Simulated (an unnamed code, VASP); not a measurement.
One calculation of NiO, two programs

```
Ni O
1.0
     1.50903    0.87124    2.46341
    -1.50903    2.61372    0.00000
    -3.01806   -1.74248    2.46341
Ni O
2 2
Direct
  0.00000 0.00000 0.00000
  0.50000 0.50000 0.50000
  0.00000 0.00000 0.50000
  0.50000 0.50000 0.00000
```

Alike in both runs: task single point; functional PBE; k mesh 8 × 8 × 6; occupations gaussian, width 0.05 eV; collinear spin; Hubbard terms Ni d U = 6.2 eV.

|  | VASP | unnamed code |
| --- | --- | --- |
| version | VASP 6.6.1 | unnamed code |
| potentials or method | VASP PAW PBE potentials, release 64 (Ni, O) | scalar-relativistic, plane waves, PAW |
| plane-wave cutoff (eV) | 520 | 420 |
| valence electrons in the cell | 32 | 48 |

VASP gave:

```
gap on the k mesh at the Fermi level (eV)                     : 2.43
least direct gap on the mesh (eV)                             : 3.27
pressure (GPa)                                                : -8.1
net moment per atom (μB)                                      : 0.00
size of the moment on the site where the two differ most (μB) : 1.84
```

Task: What did the unnamed code give for the same quantities?

Result: gap on the k mesh at the Fermi level (eV): 2.00; least direct gap on the mesh (eV): 2.97; pressure (GPa): 0.1; net moment per atom (μB): 0.00; size of the moment on the site where the two differ most (μB): 1.74.

Site moments also hang on the region over which each program counts them. The programs project onto different local orbitals, so the same U acts differently, and such runs can settle in different states. VASP's potentials hold 32 valence electrons a cell and the unnamed code's 48, so a difference there can come from the potentials and not from the codes. The unnamed code's warnings: stability check not made.

Cost of the runs:

- unnamed code: 11 s of wall time on 2 threads of an Arm Neoverse V1, started by `dft run input.yaml --threads 2 --pin off --max-ram 5120MiB --backend cpu --events-out ev --progress --plain --runs-dir out`.

Each time is that of a single run on a shared host, so it is rough. A run may also have computed things that aren't shown. The unnamed code was a development build.
